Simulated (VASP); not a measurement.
# GaAs (F-43m) in VASP: elastic constants with LDA

Aim: the elastic constants of GaAs with LDA.

Program: VASP 6.6.1. These are calculated values, not measurements. Logs are shortened: lines on timing, memory, paths and dates and some standing lists are left out, and cuts for length are marked.

## 1. The cell of the first run

The structure is cubic, space group F-43m (No. 216). The conventional cell has a = 5.653 Å, b = 5.653 Å, c = 5.653 Å, α = 90.00°, β = 90.00°, γ = 90.00°. Ga (site symmetry -43m) has 4 As at 2.45 Å within 3.2 Å. As (site symmetry -43m) has 4 Ga at 2.45 Å within 3.2 Å.

## 2. Elastic constants, LDA

Contents of INCAR:

```
  ALGO = Normal
  EDIFF = 1E-8
  ENCUT = 500
  GGA_COMPAT = F
  IBRION = 6
  ISIF = 3
  ISMEAR = 0
  LASPH = T
  LCHARG = T
  LREAL = F
  LWAVE = F
  NBANDS = 16
  NELM = 120
  NFREE = 2
  NSW = 1
  POTIM = 0.015
  PREC = Accurate
  SIGMA = 0.01
```

Contents of KPOINTS:

```
k-points
0
Gamma
  10 10 10
```

Contents of POSCAR:

```
GaAs
1.0
    0.0000000000      2.8265000000      2.8265000000
    2.8265000000      0.0000000000      2.8265000000
    2.8265000000      2.8265000000      0.0000000000
Ga As
1 1
Direct
    0.0000000000      0.0000000000      0.0000000000
    0.2500000000      0.2500000000      0.2500000000
```

Potentials or basis: VASP PAW LDA potentials, release 64 (Ga_d, As).

The run is started by

```console
$ cat potpaw_LDA.64/Ga_d/POTCAR potpaw_LDA.64/As/POTCAR > POTCAR
$ mpirun -np 1 vasp_std > vasp.out
```

OUTCAR:

```text
EDIFF = 1E-8
   ENCUT = 500
   IBRION = 6
   ISIF = 3
   ISMEAR = 0
   LASPH = T
   LREAL = F
   NELM = 120
   NFREE = 2
   NSW = 1
   POTIM = 0.015
   PREC = Accurate

 ion  position               nearest neighbor table
   1  0.000  0.000  0.000-   2 2.45   2 2.45   2 2.45   2 2.45
   2  0.250  0.250  0.250-   1 2.45   1 2.45   1 2.45   1 2.45

  LATTYP: Found a face centered cubic cell.
 ALAT       =     5.6530000000

  Lattice vectors:

 A1 = (   0.0000000000,   2.8265000000,   2.8265000000)
 A2 = (   2.8265000000,   0.0000000000,   2.8265000000)
 A3 = (   2.8265000000,   2.8265000000,   0.0000000000)

Analysis of symmetry for initial positions (statically):
=====================================================================
 Subroutine PRICEL returns:
 Original cell was already a primitive cell.

 Routine SETGRP: Setting up the symmetry group for a
 face centered cubic supercell.

 Subroutine GETGRP returns: Found 24 space group operations
 (whereof 24 operations were pure point group operations)
 out of a pool of 48 trial point group operations.

The static configuration has the point symmetry T_d .

Analysis of symmetry for dynamics (positions and initial velocities):
=====================================================================
 Subroutine PRICEL returns:
 Original cell was already a primitive cell.

 Routine SETGRP: Setting up the symmetry group for a
 face centered cubic supercell.

 Subroutine GETGRP returns: Found 24 space group operations
 (whereof 24 operations were pure point group operations)
 out of a pool of 48 trial point group operations.

The dynamic configuration has the point symmetry T_d .

 Subroutine INISYM returns: Found 24 space group operations
 (whereof 24 operations are pure point group operations),
 and found     1 'primitive' translations

[... 342 lines left out ...]

 k-point     1 :       0.0000    0.0000    0.0000
  band No.  band energies     occupation
      1     -11.1265      2.00000
      2     -11.1249      2.00000
      3     -11.1229      2.00000
      4     -11.0465      2.00000
      5     -11.0465      2.00000
      6      -8.9630      2.00000
[... 433 lines left out ...]
      3     -11.0875      2.00000
      4     -11.0640      2.00000
      5     -11.0371      2.00000
      6      -7.2259      2.00000
[... 8 lines left out ...]
     15      16.0770      0.00000
     16      16.4689      0.00000

 [... further k-points ...]
[... 5 lines left out ...]
  --------------------------------------------------------------------------------------
  -------------------------------------------------------------------------------------
  Total       -0.4458856     -0.4437020     -0.4437020      0.0000000      0.1015474      0.0000000
  in kB      -15.8182010    -15.7407336    -15.7407336      0.0000000      3.6024884      0.0000000
  external PRESSURE =     -15.7665561 kB  Pullay stress =       0.0000000 kB
[... 17 lines left out ...]
  FREE ENERGIE OF THE ION-ELECTRON SYSTEM (eV)
  ---------------------------------------------------
  free  energy   TOTEN  =        -9.6351254007 eV

  energy  without entropy=       -9.6351254007  energy(sigma->0) =       -9.63512540

 INTERNAL STRAIN TENSORS FROM STRAINED CELLS
 ============================================

 INTERNAL STRAIN TENSOR FOR ION    1 for displacements in x,y,z  (eV/Angst):
          X           Y           Z          XY          YZ          ZX
  --------------------------------------------------------------------------------
  x    -0.00000    -0.00000     0.00000     0.00000     6.77399     0.00000
  y    -0.00000    -0.00000     0.00000     0.00000     0.00000     6.77434
  z    -0.00000    -0.00000     0.00000     6.77252     0.00000    -0.00000

 INTERNAL STRAIN TENSORS FROM DISPLACED ATOMS
 ============================================

 INTERNAL STRAIN TENSOR FOR ION    1 for displacements in x,y,z  (eV/Angst):
          X           Y           Z          XY          YZ          ZX
  --------------------------------------------------------------------------------
  x     0.00000    -0.00000    -0.00000     0.00000     6.76924     0.00000
  y     0.00000     0.00000     0.00000     0.00000     0.00000     6.76924
  z     0.00000     0.00000     0.00000     6.76924     0.00000     0.00000

 INTERNAL STRAIN TENSOR FOR ION    2 for displacements in x,y,z  (eV/Angst):
          X           Y           Z          XY          YZ          ZX
  --------------------------------------------------------------------------------
  x     0.00000    -0.00000    -0.00000     0.00000    -6.77870     0.00000
  y     0.00000    -0.00000     0.00000     0.00000     0.00000    -6.77870
  z    -0.00000    -0.00000     0.00000    -6.77870     0.00000     0.00000

 Eigenvectors and eigenvalues of the dynamical matrix
 ----------------------------------------------------

   1 f  =    7.848261 THz    49.312078 2PiTHz  261.789806 cm-1    32.457785 meV
             X         Y         Z           dx          dy          dz
      0.000000  0.000000  0.000000    -0.000000    0.000000    0.719474
      1.413250  1.413250  1.413250    -0.000000    0.000000   -0.694519
[... 21 lines left out ...]
   6 f/i=    0.002581 THz     0.016219 2PiTHz    0.086106 cm-1     0.010676 meV
             X         Y         Z           dx          dy          dz
      0.000000  0.000000  0.000000     0.636964    0.100779    0.257832
      1.413250  1.413250  1.413250     0.659851    0.104400    0.267096

--------------------------------------------------------------------------------------------------------

 ELASTIC MODULI CONTR FROM IONIC RELAXATION (kBar)
 Direction    XX          YY          ZZ          XY          YZ          ZX
 --------------------------------------------------------------------------------
 XX          -0.0000     -0.0000     -0.0000     -0.0000     -0.0000     -0.0000
 YY          -0.0000     -0.0000     -0.0000     -0.0000      0.0000     -0.0000
 ZZ          -0.0000     -0.0000     -0.0000     -0.0000      0.0000     -0.0000
 XY          -0.0000     -0.0000     -0.0000   -178.8474     -0.0000      0.0000
 YZ          -0.0000      0.0000      0.0000     -0.0000   -178.8474     -0.0000
 ZX          -0.0000     -0.0000     -0.0000      0.0000     -0.0000   -178.8474
 --------------------------------------------------------------------------------

 TOTAL ELASTIC MODULI (kBar)
 Direction    XX          YY          ZZ          XY          YZ          ZX
 --------------------------------------------------------------------------------
 XX        1108.0719    475.4604    475.4604      0.0000      0.0000     -0.0000
 YY         475.4604   1108.0719    475.4604      0.0000     -0.0000     -0.0000
 ZZ         475.4604    475.4604   1108.0719     -0.0000      0.0000      0.0000
 XY           0.0000      0.0000     -0.0000    563.6235     -0.0000      0.0000
 YZ           0.0000     -0.0000      0.0000     -0.0000    563.6235     -0.0000
 ZX          -0.0000     -0.0000      0.0000      0.0000     -0.0000    563.6235
 --------------------------------------------------------------------------------
```

OSZICAR:

```text
N       E                     dE             d eps       ncg     rms          rms(c)
DAV:   1     0.819274567580E+02    0.81927E+02   -0.88270E+03  1544   0.155E+03
DAV:   2    -0.327423066943E+01   -0.85202E+02   -0.81793E+02  1680   0.304E+02
[... 189 lines left out ...]
DAV:   1    -0.963460747404E+01    0.51791E-03   -0.24775E-01  5536   0.200E+00    0.134E-01
DAV:   2    -0.963521488737E+01   -0.60741E-03   -0.85276E-03  7080   0.559E-01    0.650E-02
DAV:   3    -0.963512829170E+01    0.86596E-04   -0.14730E-04  6696   0.131E-01    0.164E-02
DAV:   4    -0.963512541474E+01    0.28770E-05   -0.18415E-05  7576   0.370E-02    0.392E-03
DAV:   5    -0.963512538867E+01    0.26062E-07   -0.15618E-06  6080   0.109E-02    0.736E-04
DAV:   6    -0.963512540126E+01   -0.12584E-07   -0.91909E-08  7496   0.267E-03    0.403E-04
DAV:   7    -0.963512540074E+01    0.52069E-09   -0.37736E-09  3944   0.609E-04
  17 F= -.96351254E+01 E0= -.96351254E+01  d E =-.110193E-23
```

Wall time 26 min (1 thread of Oxide Virtual Turin-like, shared host); peak memory 0.38 GiB.

Results:

```
Elastic constants C11, C12, C44                         : 109, 46, 56 GPa
Voigt bulk modulus                                      : 67 GPa
Highest phonon frequency at Γ, LO-TO splitting left out : 262 cm⁻¹
```

Phonon frequencies in cm⁻¹ (negative: imaginary):
```
              q point        frequencies
(0.000, 0.000, 0.000)  0 0 0 262 262 262
```

Elastic tensor in Voigt notation (GPa, in the Cartesian axes of the cell as first typed):
```
109  46  46   0   0   0
 46 109  46   0   0   0
 46  46 109   0   0   0
  0   0   0  56   0   0
  0   0   0   0  56   0
  0   0   0   0   0  56
```

Clamped-ion elastic tensor (GPa):
```
109  46  46   0   0   0
 46 109  46   0   0   0
 46  46 109   0   0   0
  0   0   0  74   0   0
  0   0   0   0  74   0
  0   0   0   0   0  74
```

Pressure term: the cell is under a tension of 1.6 GPa (a pressure of −1.6 GPa), the mean of the first three numbers on the first "in kB" line of OUTCAR. That line isn't among those quoted here. By convention, VASP's IBRION = 6 tables give the curvature of the energy in logarithmic strain, while the moduli and stability follow from the slopes of stress against strain. In a stressed cell the two differ by the pressure in the nine constants of the upper-left block (C11, C12, …, C33). So 1.6 GPa was taken from those nine, and the others, such as C44, are unchanged. That makes C11 109 GPa in place of 111, and the Voigt bulk modulus 67 GPa in place of 69. The table in the OUTCAR excerpt is as VASP printed it.

Caveat: the cell is under stress, which shifts elastic constants.
